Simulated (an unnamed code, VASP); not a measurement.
One calculation of GaO3, two programs

The input INCAR:

```
SYSTEM = GaO3
  ALGO = Normal
  EDIFF = 1E-6
  EDIFFG = -0.04
  ENCUT = 600
  GGA = PE
  IBRION = 2
  ISIF = 3
  ISMEAR = 0
  LASPH = .True.
  LCHARG = .False.
  LREAL = .False.
  LWAVE = .False.
  NELM = 100
  NSW = 90
  PREC = Accurate
  SIGMA = 0.1
```

KPOINTS

```
k-points
0
Gamma
  6 6 6
  0 0 0
```

Contents of POSCAR:

```
GaO3
1.0
   -2.3556699200      2.3556699200      2.3556699200
    2.3556699200     -2.3556699200      2.3556699200
    2.3556699200      2.3556699200     -2.3556699200
Ga O
1 3
Direct
    0.0000000000      0.0000000000      0.0000000000
    0.0000000000      0.5000000000      0.5000000000
    0.5000000000      0.0000000000      0.5000000000
    0.5000000000      0.5000000000      0.0000000000
```

Input for the unnamed code:

```yaml
crystal:
  lattice:
    - [-2.35566992, 2.35566992, 2.35566992]
    - [2.35566992, -2.35566992, 2.35566992]
    - [2.35566992, 2.35566992, -2.35566992]
  atoms:
    - { symbol: Ga, position: [0.0, 0.0, 0.0] }
    - { symbol: O, position: [0.0, 0.5, 0.5] }
    - { symbol: O, position: [0.5, 0.0, 0.5] }
    - { symbol: O, position: [0.5, 0.5, 0.0] }
basis:
  ecutwfc: 420
kpoints:
  mp_grid: { grid: [6, 6, 6] }
hamiltonian:
  xc: pbe
scf:
  occupations: { method: gaussian, width: 0.1 }
  lower_state_search: "off"
output:
  forces: true
  stress: true
  eigenvalues: true
relax:
  adjacent_minimum: "off"
  f_tol: 0.04
  max_steps: 70
  cell: { stress_tol: 0.4 }
```

Alike in both runs: task relaxation of cell and atoms; functional PBE; k mesh 6 × 6 × 6; occupations gaussian, width 0.1 eV; no spin polarisation.

|  | VASP | unnamed code |
| --- | --- | --- |
| version | VASP 6.6.1 | unnamed code |
| potentials or method | VASP PAW PBE potentials, release 64 (Ga_d, O), cutoff 600 eV | scalar-relativistic, plane waves, PAW |
| valence electrons in the cell | 31 | 31 |

The unnamed code gave:

| Property | Result |
| --- | --- |
| gap on the k mesh at the Fermi level, each at its own relaxed structure (eV) | none |
| relaxed volume (Å³/atom) | 8.94 |
| relaxed cell length with the largest relative difference (Å) | 3.595 |

Question: Estimate VASP's values.

Answer: gap on the k mesh at the Fermi level, each at its own relaxed structure (eV): none; relaxed volume (Å³/atom): 8.97; relaxed cell length with the largest relative difference (Å): 3.599.

A gap of «none» marks a metal or a gap that the smearing closes.

Noted on VASP's run: the volume moved by over 15 %.

How long it took:

- unnamed code: 10 s of wall time on 1 thread of an Intel Xeon Platinum 8259CL (Skylake/Cascade Lake), started by `dft run input.yaml --threads 1 --pin off --max-ram 2560MiB --backend cpu --events-out ev --progress --plain --runs-dir out`.

Each time is that of a single run on a host shared with other jobs, which can slow it. The unnamed code's time covers its whole relaxation, of 9 steps. The unnamed code was a development build. These times show the scale of the cost.
